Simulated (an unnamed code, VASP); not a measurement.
**One calculation of Cu, two programs**

Contents of INCAR:

```
PREC     = Accurate       # precision mode
ENCUT    = 600            # plane-wave cutoff, eV
EDIFF    = 1E-6           # SCF threshold, eV
ISMEAR   = -1             # smearing method
SIGMA    = 0.1            # smearing width, eV
LREAL    = False          # projectors in reciprocal space
LASPH    = True           # aspherical terms in the spheres
NELM     = 120            # most SCF steps
ALGO     = Normal         # electronic algorithm
ISIF     = 2              # what is computed and relaxed
LWAVE    = False          # write WAVECAR
LCHARG   = False          # write CHGCAR
GGA      = PS             # functional
NBANDS   = 18             # bands
GGA_COMPAT= False
```

The input KPOINTS:

```
regular mesh
0
Gamma
  18 18 9
```

The input POSCAR:

```
Cu
1.0
   -1.6936631980      1.3946819531      1.2420562461
    1.3946819531     -1.6936631980      1.2420562461
    3.1693555322      3.1693555322     -1.7896409436
Cu
2
Direct
    0.9586026563      0.0413973437      0.0000000000
    0.7913973437      0.2086026563      0.5000000000
```

Input for the unnamed code:

```yaml
crystal:
  lattice:
    - [-1.693663198, 1.3946819531, 1.2420562461]
    - [1.3946819531, -1.693663198, 1.2420562461]
    - [3.1693555322, 3.1693555322, -1.7896409436]
  atoms:
    - { symbol: Cu, position: [0.9586026563, 0.0413973437, 0.0] }
    - { symbol: Cu, position: [0.7913973437, 0.2086026563, 0.5] }
hamiltonian:
  xc: pbesol
  pseudopotentials:
    kind: paw
    paw:
      Cu: "pseudopotentials/Cu.paw"
basis:
  ecutwfc: 420
  fft_grid_basis: typed
kpoints:
  mp_grid: { grid: [18, 18, 9], shift: [0, 0, 0] }
magnetization:
  spin_polarized: false
scf:
  occupations: { method: fermi_dirac, width: 0.1 }
  lower_state_search: "off"
output:
  stress: true
  write_density: true
  write_potential: true
  elf: true
  volumetric_format: npy
```

Alike in both runs: task single point; functional PBEsol; k mesh 18 × 18 × 9; occupations fermi-dirac, width 0.1 eV; no spin polarisation.

```csv
,VASP,unnamed code
version,VASP 6.6.1,unnamed code
potentials or method,"VASP PAW PBE potentials, release 64 (Cu)","plane waves (420 eV) with PAW, scalar-relativistic"
plane-wave cutoff (eV),600,420
valence electrons in the cell,22,38
```

The unnamed code gave:

| Property | Result |
| --- | --- |
| pressure (GPa) | -0.1 |
| traceless stress, the component that is largest in VASP (GPa) | 0.26 |

Task: What did VASP give for the same quantities?

Result: Pressure (GPa): 0.7; traceless stress, the component that is largest in VASP (GPa): 0.25.

VASP's potentials were made for PBE, not for PBEsol, and the unnamed code warns of the same on its side. VASP's potentials hold 22 valence electrons a cell and the unnamed code's 38, so a difference there can come from the potentials and not from the codes.

Cost of the runs:

|  | unnamed code | VASP |
| --- | --- | --- |
| wall time | 5.3 s | not given |
| run on | 2 threads | 1 core |
| processor | AMD EPYC 9R45 (Zen 5) | virtual AMD Turin |
| launch command | `dft run input.yaml --threads 2 --pin off --max-ram 5120MiB --backend cpu --events-out ev --progress --plain --runs-dir out` | `mpirun -np 1 vasp_std > vasp.out` |

Each run was timed once on a host shared with other jobs, which can slow it. A time includes anything else that the run computed. The unnamed code was a development build. These times show the scale of the cost.
